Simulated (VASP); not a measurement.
# TiS2 (P-3m1) in VASP: notebook

Runs on TiS2. Level: PBE. Tasks: single point, relaxation of cell and atoms.

Everything below comes from runs of VASP 6.6.1. Logs are shortened: lines on timing, memory, paths and dates and some standing lists are left out, and cuts for length are marked.

### Step 1. The cell of the first run

Symmetry: P-3m1, No. 164, trigonal system. The conventional cell has a = 3.414 Å, b = 3.414 Å, c = 6.582 Å, α = 90.00°, β = 90.00°, γ = 120.00°. Ti (site symmetry -3m) has 6 S at 2.43 Å within 3.2 Å. Within 3.2 Å of S (site symmetry 3m) lie 3 Ti at 2.43 Å.

### Step 2. Single point, PBE

File INCAR:

```
PREC = Accurate
ENCUT = 500
EDIFF = 1E-6
ISMEAR = 0
SIGMA = 0.1
LREAL = F
LASPH = T
NELM = 120
ALGO = Normal
ISIF = 2
LWAVE = F
LCHARG = F
GGA = PE
NBANDS = 46
GGA_COMPAT = F
```

File KPOINTS:

```
regular mesh
0
Gamma
  12 12 2
```

File POSCAR:

```
TiS2
1.0
    3.4141645445      0.0000000000      0.0000000000
   -1.7070822722      2.9567532283      0.0000000000
    0.0000000000      0.0000000000     19.7465224207
Ti S
3 6
Direct
    0.3333333333      0.6666666667      0.5000000000
    0.3333333333      0.6666666667      0.8334270249
    0.3333333333      0.6666666667      0.1665729751
    0.6666666667      0.3333333333      0.5719025437
    0.6666666667      0.3333333333      0.9053285776
    0.6666666667      0.3333333333      0.2384759581
    0.0000000000      0.0000000000      0.7615240419
    0.0000000000      0.0000000000      0.0946714224
    0.0000000000      0.0000000000      0.4280974563
```

Potentials or basis: VASP PAW PBE potentials, release 64 (Ti_sv, S).

On the command line:

```sh
$ cat potpaw_PBE.64/Ti_sv/POTCAR potpaw_PBE.64/S/POTCAR > POTCAR
$ mpirun -np 1 vasp_std > vasp.out
```

OUTCAR:

```text
PREC = Accurate
   ENCUT = 500
   EDIFF = 1E-6
   ISMEAR = 0
   LREAL = F
   LASPH = T
   NELM = 120
   ISIF = 2
   GGA = PE

 ion  position               nearest neighbor table
   1  0.333  0.667  0.500-   9 2.43   4 2.43   4 2.43   9 2.43   9 2.43   4 2.43
   2  0.333  0.667  0.833-   5 2.43   5 2.43   5 2.43   7 2.43   7 2.43   7 2.43
   3  0.333  0.667  0.167-   8 2.43   8 2.43   8 2.43   6 2.43   6 2.43   6 2.43
   4  0.667  0.333  0.572-   1 2.43   1 2.43   1 2.43
   5  0.667  0.333  0.905-   2 2.43   2 2.43   2 2.43
   6  0.667  0.333  0.238-   3 2.43   3 2.43   3 2.43
   7  0.000  0.000  0.762-   2 2.43   2 2.43   2 2.43
   8  0.000  0.000  0.095-   3 2.43   3 2.43   3 2.43
   9  0.000  0.000  0.428-   1 2.43   1 2.43   1 2.43

  LATTYP: Found a hexagonal cell.
 ALAT       =     3.4141645445
 C/A-ratio  =     5.7837055488

  Lattice vectors:

 A1 = (   3.4141645445,   0.0000000000,   0.0000000000)
 A2 = (  -1.7070822722,   2.9567532283,   0.0000000000)
 A3 = (   0.0000000000,   0.0000000000,  19.7465224207)

Analysis of symmetry for initial positions (statically):
=====================================================================
 Subroutine PRICEL returns:
 Original cell was already a primitive cell.

 Routine SETGRP: Setting up the symmetry group for a
 hexagonal supercell.

 Subroutine GETGRP returns: Found 12 space group operations
 (whereof  6 operations were pure point group operations)
 out of a pool of 24 trial point group operations.

The static configuration has the point symmetry C_3v.
 The point group associated with its full space group is D_3d.

Analysis of symmetry for dynamics (positions and initial velocities):
=====================================================================
 Subroutine PRICEL returns:
 Original cell was already a primitive cell.

 Routine SETGRP: Setting up the symmetry group for a
 hexagonal supercell.

 Subroutine GETGRP returns: Found 12 space group operations
 (whereof  6 operations were pure point group operations)
 out of a pool of 24 trial point group operations.

The dynamic configuration has the point symmetry C_3v.
 The point group associated with its full space group is D_3d.

 Subroutine INISYM returns: Found 12 space group operations
 (whereof  6 operations are pure point group operations),
 and found     1 'primitive' translations

----------------------------------------------------------------------------------------

                                     Primitive cell

  volume of cell :     199.3380

  direct lattice vectors                    reciprocal lattice vectors
     3.414164545  0.000000000  0.000000000     0.292897424  0.169104407  0.000000000
    -1.707082272  2.956753228  0.000000000     0.000000000  0.338208813  0.000000000
     0.000000000  0.000000000 19.746522421     0.000000000  0.000000000  0.050641828

  length of vectors
     3.414164545  3.414164545 19.746522421     0.338208813  0.338208813  0.050641828

  position of ions in fractional coordinates (direct lattice)
     0.333333333  0.666666667  0.500000000
     0.333333333  0.666666667  0.833427025
     0.333333333  0.666666667  0.166572975
     0.666666667  0.333333333  0.571902544
     0.666666667  0.333333333  0.905328578
     0.666666667  0.333333333  0.238475958
     0.000000000  0.000000000  0.761524042
     0.000000000  0.000000000  0.094671422
     0.000000000  0.000000000  0.428097456

  ion indices of the primitive-cell ions
   primitive index   ion index
                 1           1
                 2           2
                 3           3
                 4           4
                 5           5
                 6           6
                 7           7
                 8           8
                 9           9

----------------------------------------------------------------------------------------

 KPOINTS: regular mesh

Automatic generation of k-mesh.
 Grid dimensions read from file:
 generate k-points for:   12   12    2

 Generating k-lattice:

  Cartesian coordinates                     Fractional coordinates (reciprocal lattice)
     0.024408119  0.014092034  0.000000000     0.083333333 -0.000000000  0.000000000
     0.000000000  0.028184068  0.000000000     0.000000000  0.083333333  0.000000000
     0.000000000  0.000000000  0.025320914     0.000000000  0.000000000  0.500000000

  Length of vectors
     0.028184068  0.028184068  0.025320914

  Shift w.r.t. Gamma in fractional coordinates (k-lattice)
     0.000000000  0.000000000  0.000000000

 Subroutine IBZKPT returns following result:
 ===========================================

 Found     38 irreducible k-points:

 Following reciprocal coordinates:
            Coordinates               Weight
  0.000000  0.000000  0.000000      1.000000
  0.083333  0.000000  0.000000      6.000000
  0.166667  0.000000  0.000000      6.000000
  0.250000 -0.000000  0.000000      6.000000
  0.333333  0.000000  0.000000      6.000000
  0.416667  0.000000  0.000000      6.000000
[... 16 lines left out ...]
  0.250000 -0.000000  0.500000      6.000000
  0.333333  0.000000  0.500000      6.000000
 [... further k-points ...]
   k-points           NKPTS =     38   k-points in BZ     NKDIM =     38   number of bands    NBANDS=     46
   number of dos      NEDOS =    301   number of ions     NIONS =      9
   total plane-waves  NPLWV = 112896
   dimension x,y,z NGX =    28 NGY =   28 NGZ =  144
   dimension x,y,z NGXF=    56 NGYF=   56 NGZF=  288
   ions per type =               3   6
   NGX,Y,Z   is equivalent  to a cutoff of  13.63, 13.63, 12.12 a.u.
   NGXF,Y,Z  is equivalent  to a cutoff of  27.27, 27.27, 24.25 a.u.
 SYSTEM =  unknown system
   PREC   = accura    normal or accurate (medium, high low for compatibility)
   ISTART =      0    job   : 0-new  1-cont  2-samecut
   ICHARG =      2    charge: 1-file 2-atom 10-const
   ISPIN  =      1    spin polarized calculation?
   LNONCOLLINEAR =      F non collinear calculations
   LSORBIT =      F    spin-orbit coupling
   LASPH  =      T    aspherical Exc in radial PAW
   ENCUT  =  500.0 eV  36.75 Ry    6.06 a.u.   6.22  6.22 36.00*2*pi/ulx,y,z
   NELM   =    120;   NELMIN=  2; NELMDL= -5     # of ELM steps
   EDIFF  = 0.1E-05   stopping-criterion for ELM
   LREAL  =      F    real-space projection
   EDIFFG = 0.1E-04   stopping-criterion for IOM
   NSW    =      0    number of steps for IOM
   IBRION =     -1    ionic relax: 0-MD 1-quasi-New 2-CG
   NFREE  =      0    steps in history (QN), initial steepest desc. (CG)
   ISIF   =      2    stress and relaxation
   ISYM   =      2    0-nonsym 1-usesym 2-fastsym
   POTIM  = 0.5000    time-step for ionic-motion
   TEBEG  =    0.0;   TEEND  =   0.0 temperature during run
   PSTRESS=    0.0 pullay stress
   NELECT =      72.0000    total number of electrons
   NUPDOWN=      -1.0000    fix difference up-down
   EMIN   =  10.00;   EMAX   =-10.00  energy-range for DOS
   EFERMI =   0.00;   METHOD = LEGACY
   ISMEAR =     0;   SIGMA  =   0.10  broadening in eV -4-tet -1-fermi 0-gaus
   EFERMI_NEDOS =   21; number of points for ismear=-14 and -15
   IALGO  =     38    algorithm
   IMIX   =      4    mixing-type and parameters
     AMIX     =   0.40;   BMIX     =  1.00
     AMIX_MAG =   1.60;   BMIX_MAG =  1.00
  volume/ion in A,a.u.               =      22.15       149.47
  Fermi-wavevector in a.u.,A,eV,Ry     =   1.165885  2.203203 18.494225  1.359287
  Thomas-Fermi vector in A             =   2.302405
   LORBIT       =      0    0 simple, 1 ext, 2 COOP (PROOUT), +10 PAW based schemes
   GGA     = PE    functional components
   LHFCALC =     F    Hartree Fock is set to
   AEXX    =    0.0000 exact exchange contribution
   IVDW    =     0    specifies the selected vdW correction
   LEPSILON=     F    determine dielectric tensor
   LRPA    =     F    only Hartree local field effects (RPA)
 non-spin polarized calculation
 Gauss-broadening in eV      SIGMA  =   0.10
  energy-cutoff  :      500.00
  volume of cell :      199.34
 maximum number of plane-waves:      5085
 NGX is ok and might be reduce to    28
   NGX = 13   NGY = 13   NGZ = 73

 number of electron      72.0000015 magnetization

 Free energy of the ion-electron system (eV)
  ---------------------------------------------------
  ext. energy  EPLUGINS =         0.00000000
  ---------------------------------------------------
  free energy    TOTEN  =       -59.89815397 eV

  energy without entropy =      -59.89129170  energy(sigma->0) =      -59.89472284

 E-fermi :   3.9016     XC(G=0):  -9.1421

 val. band max:        3.8987400610   @ k =   0.0000   0.0000   0.5000
 cond. band min:       3.9045468302   @ k =   0.0000   0.0000   0.0000
 fundamental gap:      0.0058067692
 Fermi energy:         3.9015749400

 k-point     1 :       0.0000    0.0000    0.0000
  band No.  band energies     occupation
      1     -53.8138      2.00000
      2     -53.8137      2.00000
      3     -53.8136      2.00000
      4     -30.0370      2.00000
      5     -30.0370      2.00000
      6     -30.0369      2.00000
[... 38 lines left out ...]
     45       5.1173      0.00000
     46       7.4842      0.00000

 k-point     2 :       0.0833    0.0000    0.0000
  band No.  band energies     occupation
      1     -53.8130      2.00000
      2     -53.8130      2.00000
      3     -53.8128      2.00000
      4     -30.0354      2.00000
      5     -30.0354      2.00000
      6     -30.0352      2.00000
[... 38 lines left out ...]
     45       5.2819      0.00000
     46       7.2162      0.00000

 k-point     3 :       0.1667    0.0000    0.0000
  band No.  band energies     occupation
      1     -53.8108      2.00000
      2     -53.8108      2.00000
      3     -53.8107      2.00000
      4     -30.0309      2.00000
      5     -30.0309      2.00000
      6     -30.0308      2.00000
[... 1018 lines left out ...]
     45       5.7062      0.00000
     46       6.7243      0.00000

 k-point    24 :       0.3333    0.0000    0.5000
  band No.  band energies     occupation
      1     -53.8050      2.00000
      2     -53.8050      2.00000
      3     -53.8049      2.00000
      4     -30.0825      2.00000
      5     -30.0825      2.00000
      6     -30.0824      2.00000
[... 38 lines left out ...]
     45       5.7685      0.00000
     46       7.1110      0.00000

 [... further k-points ...]

------------------------ aborting loop because EDIFF is reached ----------------------------------------

  FORCE on cell =-STRESS in cart. coord.  units (eV):
  Direction    XX          YY          ZZ          XY          YZ          ZX
  --------------------------------------------------------------------------------------
  -------------------------------------------------------------------------------------
  Total       -0.1463461     -0.1463461     -0.0668504     -0.0000000      0.0000000      0.0000000
  in kB       -1.1762556     -1.1762556     -0.5373097     -0.0000000      0.0000000      0.0000000
  external PRESSURE =      -0.9632736 kB  Pullay stress =       0.0000000 kB

 VOLUME and BASIS-vectors are now :
 -----------------------------------------------------------------------------
  energy-cutoff  :      500.00
  volume of cell :      199.34
      direct lattice vectors                 reciprocal lattice vectors
     3.414164545  0.000000000  0.000000000     0.292897424  0.169104407  0.000000000
    -1.707082272  2.956753228  0.000000000     0.000000000  0.338208813  0.000000000
     0.000000000  0.000000000 19.746522421     0.000000000  0.000000000  0.050641828

 POSITION                                       TOTAL-FORCE (eV/Angst)
 -----------------------------------------------------------------------------------
     -0.00000      1.97117      9.87326         0.000000      0.000000      0.000000
     -0.00000      1.97117     16.45729        -0.000000     -0.000000      0.000000
     -0.00000      1.97117      3.28924         0.000000      0.000000     -0.000000
      1.70708      0.98558     11.29309         0.000000     -0.000000      0.007579
      1.70708      0.98558     17.87709        -0.000000     -0.000000      0.007583
      1.70708      0.98558      4.70907         0.000000     -0.000000      0.007467
      0.00000      0.00000     15.03745        -0.000000      0.000000     -0.007467
      0.00000      0.00000      1.86943         0.000000      0.000000     -0.007583
      0.00000      0.00000      8.45344        -0.000000      0.000000     -0.007579
 -----------------------------------------------------------------------------------
    total drift:                                0.000001     -0.000000      0.000017

  FREE ENERGIE OF THE ION-ELECTRON SYSTEM (eV)
  ---------------------------------------------------
  free  energy   TOTEN  =       -59.8981539718 eV

  energy  without entropy=      -59.8912917006  energy(sigma->0) =      -59.89472284
```

Wall time 7 min (1 thread of Oxide Virtual Turin-like, shared host); peak memory 0.43 GiB.

What came out:

| Quantity | Value |
| --- | --- |
| Free energy | -59.8982 eV |
| Pressure | -0.1 GPa |
| Largest force | 0.008 eV/Å |
| Band gap on the k mesh | zero (bands 36 and 37 overlap by 0.01 eV) |

Forces in eV/Å, atoms in the order of the input:
```
Ti   0.000  0.000  0.000
Ti   0.000  0.000  0.000
Ti   0.000  0.000  0.000
S    0.000  0.000  0.008
S    0.000  0.000  0.008
S    0.000  0.000  0.007
S    0.000  0.000 -0.007
S    0.000  0.000 -0.008
S    0.000  0.000 -0.008
```

Caveat: this functional lacks dispersion, which binds layers or chains, so the pressure and a relaxed spacing across them are unreliable.

### Step 3. Relaxation of cell and atoms, PBE

File INCAR:

```
SYSTEM = TiS2
ALGO = Normal
EDIFF = 1E-7
EDIFFG = -0.01
ENCUT = 500
GGA = PE
GGA_COMPAT = .False.
IBRION = 2
ISIF = 3
ISMEAR = 0
LASPH = .True.
LCHARG = .False.
LREAL = .False.
LWAVE = .False.
NELM = 120
NELMIN = 4
NSW = 100
PREC = Accurate
SIGMA = 0.1
```

File KPOINTS:

```
k-points
0
Gamma
  18 18 8
  0 0 0
```

File POSCAR:

```
TiS2
1.0
    3.4120005726      0.0000000000      0.0000000000
   -1.7060002863      2.9548791736      0.0000000000
    0.0000000000      0.0000000000      5.6950000000
Ti S
1 2
Direct
    0.0000000000      0.0000000000      0.0000000000
    0.3333333333      0.6666666667      0.2500000000
    0.6666666667      0.3333333333      0.7500000000
```

Potentials or basis: VASP PAW PBE potentials, release 64 (Ti_sv, S).

On the command line:

```sh
$ cat potpaw_PBE.64/Ti_sv/POTCAR potpaw_PBE.64/S/POTCAR > POTCAR
$ mpirun -np 1 vasp_std > vasp.out
```

Run time: 39 min. Hardware: 1 thread of Oxide Virtual Turin-like, shared host; peak memory 0.34 GiB.

The run converged. Its results:

```
Free energy                           : -19.9600 eV
Relaxed volume                        : 21.06 Å³/atom
Relaxed cell                          : a = 3.413 Å, b = 3.413 Å, c = 6.262 Å, α = 90.00°, β = 90.00°, γ = 120.00°
Space group after relaxing (to 0.1 Å) : P-3m1 (No. 164)
Energy gained by relaxing             : 10.1 meV/atom
Ionic steps                           : 17
Pressure after relaxing               : 0.1 GPa
Band gap on the k mesh                : zero (bands 12 and 13 overlap by 0.05 eV)
```

Forces in eV/Å, atoms in the order of the input:
```
Ti   0.000  0.000  0.000
S    0.000  0.000 -0.002
S    0.000  0.000  0.002
```

Step by step:
```
step  energy change (eV)  largest force (eV/Å)  pressure (GPa)  volume (Å³)
   1              0.0000                0.1412            0.35        57.42
   2             -0.0037                0.1490            0.21        57.77
   3             -0.0124                0.1714           -0.25        58.81
   4             -0.0218                0.2143           -0.96        60.92
   5             -0.0245                0.1399           -0.47        60.89
   6             -0.0265                0.0099            0.37        60.85
   7             -0.0266                0.0018            0.44        60.84
   8             -0.0270                0.0094            0.45        61.01
   9             -0.0281                0.0332            0.45        61.50
  10             -0.0292                0.0826            0.51        62.48
  11             -0.0297                0.0605           -0.47        63.41
  12             -0.0301                0.0054           -0.09        63.05
  13             -0.0302                0.0128           -0.07        63.08
  14             -0.0303                0.0239           -0.04        63.12
  15             -0.0303                0.0002            0.11        63.09
  16             -0.0303                0.0063            0.07        63.10
  17             -0.0303                0.0022            0.06        63.17
```

Final structure:
```
Ti S
1.0
     3.41278    0.00000    0.00000
    -1.70639    2.95555    0.00000
     0.00000    0.00000    6.26249
Ti S
1 2
Cartesian
  -1.7064 2.9556 6.2625
  0.0000 1.9704 1.4197
  1.7064 0.9852 4.8428
```

Levels at points of the mesh, in eV from the Fermi level:
```
           k point  band 9  band 10  band 11  band 12  band 13  band 14  band 15  band 16
(0.00, 0.00, 0.00)   -2.74    -0.62     0.06     0.06     0.47     0.47     0.93     3.58
(0.50, 0.00, 0.00)   -2.84    -2.67    -2.24    -1.43     0.18     1.50     1.89     3.69
(0.00, 0.00, 0.50)   -2.73    -2.02     0.01     0.01     0.47     0.47     1.36     3.67
(0.50, 0.00, 0.50)   -2.81    -2.72    -1.59    -1.32     0.01     1.50     1.87     3.51
```

Caveat: this functional lacks dispersion, which binds layers or chains, so the pressure and a relaxed spacing across them are unreliable.

The gap in the log of VASP goes by the Fermi energy; the results here count the filled bands.